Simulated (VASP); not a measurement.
A run of VASP 6.6.1 is set up as follows.

Contents of POSCAR:

```
CsBr
1.0
    4.3225248300      0.0000000000      0.0000000000
    0.0000000000      4.3225248300      0.0000000000
    0.0000000000      0.0000000000      4.3225248300
Cs Br
1 1
Direct
    0.0000000000      0.0000000000      0.0000000000
    0.5000000000      0.5000000000      0.5000000000
```

INCAR.step1

```
ALGO = Normal
EDIFF = 1E-5
ENCUT = 550
GGA = PE
GGA_COMPAT = F
ISMEAR = -1
LASPH = T
LCHARG = F
LREAL = F
LSORBIT = T
LWAVE = T
MAGMOM = 0 0 0 0 0 0
NBANDS = 28
NELM = 200
PREC = Accurate
SIGMA = 0.02
```

File INCAR.step2:

```
ALGO = Normal
EDIFF = 1E-6
ENCUT = 550
GGA_COMPAT = F
ISIF = 2
ISMEAR = -1
ISTART = 1
LASPH = T
LCHARG = F
LMIXTAU = T
LORBIT = 11
LORBMOM = T
LREAL = F
LSORBIT = T
LWAVE = F
MAGMOM = 0 0 0 0 0 0
METAGGA = R2SCAN
NBANDS = 28
NELM = 200
PREC = Accurate
SIGMA = 0.02
```

File KPOINTS:

```
k-points
0
Gamma
  8 8 8
```

Potentials or basis: VASP PAW PBE potentials, release 64 (Cs_sv, Br).

Command:

```sh
$ cat potpaw_PBE.64/Cs_sv/POTCAR potpaw_PBE.64/Br/POTCAR > POTCAR
$ cp INCAR.step1 INCAR
$ mpirun -np 1 vasp_ncl > vasp.out
$ cp INCAR.step2 INCAR
$ mpirun -np 1 vasp_ncl > vasp.out
```

Predict the pressure.

0.1 GPa.

Estimate the net moment.

0.00 μB per cell.

Moments on the atoms (μB; x, y, z):
```
Cs  0.00 0.00 0.00
Br  0.00 0.00 0.00
```

Caveat: the PAW data sets were made with another functional, which shifts forces and pressure a little.

Cost: the r2SCAN single point with spin-orbit coupling behind this (2 atoms in its input) took 13 min of wall time on one MPI rank of virtual AMD Turin. The host was shared, so the time is rough.
